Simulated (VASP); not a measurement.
Wanted: the native input for a VASP 6.6.1 run.

* Task: single point
* Functional: PBE
* Potentials or basis: VASP PAW PBE potentials, release 64 (C)
* Cutoff: 600 eV
* k mesh: 16 × 16 × 16
* Occupations: fermi-dirac, width 0.03 eV
* Spin: no spin polarisation
* Dipole correction: no
* Further INCAR settings: ALGO = Normal; EDIFF = 1e-06; NBANDS = 8

The structure of C lies in POSCAR:

```
C
1.0
   -1.1840853012      1.1840853012      1.1840853012
    1.1840853012     -1.1840853012      1.1840853012
    1.1840853012      1.1840853012     -1.1840853012
C
1
Direct
    0.0000000000      0.0000000000      0.0000000000
```

These files were run (other wordings do the same):

INCAR

```
SYSTEM = C
  PREC = Accurate
  ENCUT = 600
  EDIFF = 1E-6
  ISMEAR = -1
  SIGMA = 0.03
  LREAL = .False.
  LASPH = .True.
  NELM = 120
  ALGO = Normal
  ISIF = 2
  LWAVE = .False.
  LCHARG = .False.
  GGA = PE
  NBANDS = 8
  GGA_COMPAT = .False.
```

KPOINTS

```
regular mesh
0
Gamma
  16 16 16
  0 0 0
```

Potentials or basis: VASP PAW PBE potentials, release 64 (C).

Run with:

```console
$ cat potpaw_PBE.64/C/POTCAR > POTCAR
$ mpirun -np 1 vasp_std > vasp.out
```

It gave:

```json
{
 "Pressure": "-0.1 GPa",
 "Band gap on the k mesh": "zero (bands 2 and 3 overlap by 14.05 eV)"
}
```

Wall time 4 s on 1 thread of Intel Xeon 8481C (shared host), peak memory 0.11 GiB.
